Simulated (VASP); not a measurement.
**Ca: single point with r2SCAN**

Crystal: Ca.

```
Ca
1.0
     0.00000    2.78658    2.78658
     2.78658    0.00000    2.78658
     2.78658    2.78658    0.00000
Ca
1
Direct
  0.00000 0.00000 0.00000
```

| Quantity | Value |
| --- | --- |
| Program | VASP 6.6.1 |
| Task | single point |
| Functional | r2SCAN |
| Potentials or basis | VASP PAW PBE potentials, release 64 (Ca_sv) |
| Cutoff | 520 eV |
| k mesh | 14 × 14 × 14 |
| Occupations | gaussian, width 0.1 eV |
| Spin | no spin polarisation |

```
Pressure               : 0.0 GPa
Band gap on the k mesh : zero (bands 5 and 6 overlap by 0.52 eV)
```

Levels at points of the mesh, in eV from the Fermi level:
```
           k point  band 2  band 3  band 4  band 5  band 6  band 7  band 8  band 9
(0.00, 0.00, 0.00)  -23.86  -23.86  -23.86   -4.24    2.68    2.68    2.68    3.78
(0.50, 0.00, 0.00)  -24.00  -23.88  -23.88   -0.93   -0.29    2.54    2.54    4.48
(0.50, 0.50, 0.00)  -23.99  -23.91  -23.91   -0.37    0.78    0.90    4.46    4.66
```

It took 3.3 min on 1 thread of Intel Xeon 8481C (shared host), peak memory 0.2 GiB.

Caveat: the PAW data sets were made with another functional, which shifts forces and pressure a little.
